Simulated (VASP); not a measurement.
# Tl (P6_3/mmc) in VASP: further runs, part 2 of 2

VASP 6.6.1.

**3. Elastic constants, PBEsol**

INCAR

```
PREC = Accurate
ENCUT = 600
EDIFF = 1E-8
ISMEAR = -1
SIGMA = 0.05
LREAL = F
LASPH = T
NELM = 60
ALGO = Normal
ISIF = 3
LWAVE = F
LCHARG = F
GGA = PS
NBANDS = 20
IBRION = 6
NFREE = 2
POTIM = 0.015
NSW = 1
```

KPOINTS

```
regular mesh
0
Gamma
  8 8 4
```

POSCAR

```
Tl
1.0
    3.4560000000      0.0000000000      0.0000000000
   -1.7280000000      2.9929837955      0.0000000000
    0.0000000000      0.0000000000      5.5250000000
Tl
2
Direct
    0.6666666667      0.3333333333      0.7500000000
    0.3333333333      0.6666666667      0.2500000000
```

Potentials or basis: VASP PAW PBE potentials, release 64 (Tl_d).

On the command line:

```bash
$ cat potpaw_PBE.64/Tl_d/POTCAR > POTCAR
$ mpirun -np 1 vasp_std > vasp.out
```

OUTCAR:

```text
PREC = Accurate
   ENCUT = 600
   EDIFF = 1E-8
   ISMEAR = -1
   LREAL = F
   LASPH = T
   NELM = 60
   ISIF = 3
   GGA = PS
   IBRION = 6
   NFREE = 2
   POTIM = 0.015
   NSW = 1

 ion  position               nearest neighbor table
   1  0.667  0.333  0.750-   2 3.41   2 3.41   2 3.41   2 3.41   2 3.41   2 3.41
   2  0.333  0.667  0.250-   1 3.41   1 3.41   1 3.41   1 3.41   1 3.41   1 3.41

  LATTYP: Found a hexagonal cell.
 ALAT       =     3.4560000000
 C/A-ratio  =     1.5986689815

  Lattice vectors:

 A1 = (   3.4560000000,   0.0000000000,   0.0000000000)
 A2 = (  -1.7280000000,   2.9929837955,   0.0000000000)
 A3 = (   0.0000000000,   0.0000000000,   5.5250000000)

[... 977 lines left out ...]
  --------------------------------------------------------------------------------
  x     0.00000     0.00000     0.00000     1.63038     0.00000     0.00000
  y     1.63038    -1.63038     0.00000    -0.00000     0.00000     0.00000
  z     0.00000     0.00000     0.00000     0.00000     0.00000     0.00000

 INTERNAL STRAIN TENSOR FOR ION    2 for displacements in x,y,z  (eV/Angst):
          X           Y           Z          XY          YZ          ZX
  --------------------------------------------------------------------------------
  x     0.00000     0.00000     0.00000    -1.63038     0.00000     0.00000
  y    -1.63038     1.63038    -0.00000     0.00000     0.00000     0.00000
  z    -0.00000     0.00000    -0.00000     0.00000     0.00000     0.00000

 Eigenvectors and eigenvalues of the dynamical matrix
 ----------------------------------------------------

   1 f  =    2.700500 THz    16.967743 2PiTHz   90.078988 cm-1    11.168366 meV
             X         Y         Z           dx          dy          dz
      1.728000  0.997661  4.143750    -0.000000   -0.000000    0.707107
     -0.000000  1.995323  1.381250     0.000000    0.000000   -0.707107
[... 21 lines left out ...]
   6 f/i=    0.982885 THz     6.175648 2PiTHz   32.785512 cm-1     4.064884 meV
             X         Y         Z           dx          dy          dz
      1.728000  0.997661  4.143750     0.000000    0.707107    0.000000
     -0.000000  1.995323  1.381250     0.000000   -0.707107    0.000000

--------------------------------------------------------------------------------------------------------

 ELASTIC MODULI CONTR FROM IONIC RELAXATION (kBar)
 Direction    XX          YY          ZZ          XY          YZ          ZX
 --------------------------------------------------------------------------------
 XX          -0.0000     -0.0000     -0.0000      0.0000      0.0000      0.0000
 YY          -0.0000     -0.0000     -0.0000      0.0000      0.0000      0.0000
 ZZ          -0.0000     -0.0000     -0.0000      0.0000      0.0000      0.0000
 XY           0.0000      0.0000      0.0000     -0.0000      0.0000      0.0000
 YZ           0.0000      0.0000      0.0000      0.0000      0.0000      0.0000
 ZX           0.0000      0.0000      0.0000      0.0000      0.0000      0.0000
 --------------------------------------------------------------------------------

 TOTAL ELASTIC MODULI (kBar)
 Direction    XX          YY          ZZ          XY          YZ          ZX
 --------------------------------------------------------------------------------
 XX         169.3581    555.0308    367.1019      0.0000      0.0000      0.0000
 YY         555.0308    169.3581    367.1019      0.0000     -0.0000      0.0000
 ZZ         367.1019    367.1019    424.0944      0.0000      0.0000      0.0000
 XY           0.0000      0.0000      0.0000   -192.8363     -0.0000      0.0000
 YZ           0.0000     -0.0000      0.0000     -0.0000   -188.4776      0.0000
 ZX           0.0000      0.0000      0.0000      0.0000      0.0000   -188.4775
 --------------------------------------------------------------------------------
```

OSZICAR:

```text
N       E                     dE             d eps       ncg     rms          rms(c)
DAV:   1     0.143193600720E+03    0.14319E+03   -0.15255E+04  1200   0.137E+03
DAV:   2    -0.236100342057E+01   -0.14555E+03   -0.14291E+03  1328   0.298E+02
DAV:   3    -0.522137843167E+01   -0.28604E+01   -0.28372E+01  1396   0.363E+01
DAV:   4    -0.523901440970E+01   -0.17636E-01   -0.17634E-01  1260   0.297E+00
[... 184 lines left out ...]
DAV:   3    -0.516498354473E+01   -0.44747E-04   -0.53866E-04  1480   0.170E-01    0.160E-02
DAV:   4    -0.516497965847E+01    0.38863E-05   -0.15166E-05  1524   0.295E-02    0.503E-03
DAV:   5    -0.516497889131E+01    0.76716E-06   -0.22749E-06  1508   0.826E-03    0.771E-04
DAV:   6    -0.516497884800E+01    0.43307E-07   -0.11325E-07  1528   0.190E-03    0.385E-04
DAV:   7    -0.516497883913E+01    0.88658E-08   -0.20067E-08   820   0.762E-04
  17 F= -.51649788E+01 E0= -.51561719E+01  d E =-.176139E-01
```

It took 21 min on 1 thread of Intel Xeon 8259CL, shared host; peak memory 0.36 GiB.

What came out:

```
Voigt bulk modulus            : 38 GPa
Highest phonon frequency at Γ : 90 cm⁻¹
Most unstable mode            : 33i cm⁻¹
```

Phonon frequencies in cm⁻¹ (negative: imaginary):
| q point | frequencies |
| --- | --- |
| (0.000, 0.000, 0.000) | -33 -33 0 0 0 90 |

Elastic tensor in Voigt notation (GPa, in the Cartesian axes of the cell as first typed):
```
 18  56  37   0   0   0
 56  18  37   0   0   0
 37  37  43   0   0   0
  0   0   0 -19   0   0
  0   0   0   0 -19   0
  0   0   0   0   0 -19
```

Clamped-ion elastic tensor (GPa):
```
 18  56  37   0   0   0
 56  18  37   0   0   0
 37  37  43   0   0   0
  0   0   0 -19   0   0
  0   0   0   0 -19   0
  0   0   0   0   0 -19
```

Pressure term: the cell is under a pressure of 0.57 GPa, the mean of the first three numbers on the first "in kB" line of OUTCAR. VASP's IBRION = 6 tables leave the pressure out of the nine constants of the upper-left block (C11, C12, …, C33). This is a convention, and it matters only for a stressed cell: the moduli and the test of stability need the slopes of stress against strain, which include it. So 0.57 GPa was added to those nine, and the others, such as C44, are unchanged. That makes C11 18 GPa in place of 17, and the Voigt bulk modulus 38 GPa in place of 37. The table in the OUTCAR excerpt is as VASP printed it.

Caveat: some modes are imaginary; the elastic tensor has a negative eigenvalue, so either the cell is unstable as it stands or the mesh is too thin; the PAW data sets were made with another functional, which shifts forces and pressure a little; spin-orbit coupling is left out, which moves the levels of the heavy elements.

**4. Equation of state, PBEsol**

POSCAR.step1

```
Tl
1.0
    3.3490440864      0.0000000000      0.0000000000
   -1.6745220432      2.9003572573      0.0000000000
    0.0000000000      0.0000000000      5.3540128986
Tl
2
Direct
    0.6666666667      0.3333333333      0.7500000000
    0.3333333333      0.6666666667      0.2500000000
```

POSCAR.step2

```
Tl
1.0
    3.3854495917      0.0000000000      0.0000000000
   -1.6927247959      2.9318853497      0.0000000000
    0.0000000000      0.0000000000      5.4122132507
Tl
2
Direct
    0.6666666667      0.3333333333      0.7500000000
    0.3333333333      0.6666666667      0.2500000000
```

POSCAR.step3

```
Tl
1.0
    3.4210885222      0.0000000000      0.0000000000
   -1.7105442611      2.9627495688      0.0000000000
    0.0000000000      0.0000000000      5.4691881034
Tl
2
Direct
    0.6666666667      0.3333333333      0.7500000000
    0.3333333333      0.6666666667      0.2500000000
```

POSCAR.step4

```
Tl
1.0
    3.4560000000      0.0000000000      0.0000000000
   -1.7280000000      2.9929837955      0.0000000000
    0.0000000000      0.0000000000      5.5250000000
Tl
2
Direct
    0.6666666667      0.3333333333      0.7500000000
    0.3333333333      0.6666666667      0.2500000000
```

POSCAR.step5

```
Tl
1.0
    3.4902200473      0.0000000000      0.0000000000
   -1.7451100236      3.0226192258      0.0000000000
    0.0000000000      0.0000000000      5.5797065281
Tl
2
Direct
    0.6666666667      0.3333333333      0.7500000000
    0.3333333333      0.6666666667      0.2500000000
```

POSCAR.step6

```
Tl
1.0
    3.5237819143      0.0000000000      0.0000000000
   -1.7618909571      3.0516846552      0.0000000000
    0.0000000000      0.0000000000      5.6333608439
Tl
2
Direct
    0.6666666667      0.3333333333      0.7500000000
    0.3333333333      0.6666666667      0.2500000000
```

POSCAR.step7

```
Tl
1.0
    3.5567163645      0.0000000000      0.0000000000
   -1.7783581822      3.0802067257      0.0000000000
    0.0000000000      0.0000000000      5.6860121278
Tl
2
Direct
    0.6666666667      0.3333333333      0.7500000000
    0.3333333333      0.6666666667      0.2500000000
```

INCAR

```
SYSTEM = Tl
GGA = PS
ISMEAR = 1
SIGMA = 0.1
LWAVE = .False.
LCHARG = .False.
ISIF = 2
NSW = 0
ENCUT = 450
PREC = Accurate
LASPH = .True.
LREAL = .False.
ALGO = Normal
EDIFF = 1E-7
NELM = 120
GGA_COMPAT = .False.
```

KPOINTS

```
k-points
0
Gamma
  11 11 6
```

Potentials or basis: VASP PAW PBE potentials, release 64 (Tl_d_GW).

On the command line:

```bash
$ cat potpaw_PBE.64/Tl_d_GW/POTCAR > POTCAR
$ cp POSCAR.step1 POSCAR
$ mpirun -np 1 vasp_std > vasp.out
$ cp POSCAR.step2 POSCAR
$ mpirun -np 1 vasp_std > vasp.out
$ cp POSCAR.step3 POSCAR
$ mpirun -np 1 vasp_std > vasp.out
$ cp POSCAR.step4 POSCAR
$ mpirun -np 1 vasp_std > vasp.out
$ cp POSCAR.step5 POSCAR
$ mpirun -np 1 vasp_std > vasp.out
$ cp POSCAR.step6 POSCAR
$ mpirun -np 1 vasp_std > vasp.out
$ cp POSCAR.step7 POSCAR
$ mpirun -np 1 vasp_std > vasp.out
```

Wall time 2.2 min (1 thread of Intel Xeon 6975P-C (Granite Rapids), shared host); peak memory 0.22 GiB.

Results (log left out):

```yaml
Equilibrium_volume: 28.57 Å³/atom
Bulk_modulus_at_fixed_shape_and_positions: 36 GPa
Pressure_derivative_of_the_bulk_modulus: 5.2
```

Energy against volume, from the lowest point:
| volume (Å³/atom) | energy (meV/atom) |
| --- | --- |
| 26.003 | 31.45 |
| 26.860 | 13.02 |
| 27.717 | 3.04 |
| 28.575 | 0.00 |
| 29.432 | 2.75 |
| 30.289 | 10.30 |
| 31.146 | 21.80 |

Caveat: the cell was scaled at fixed shape and fractional positions, which overstates the stiffness of a crystal with free parameters, most of all of layers and chains; the PAW data sets were made with another functional, which shifts forces and pressure a little; spin-orbit coupling is left out, which moves the levels of the heavy elements.
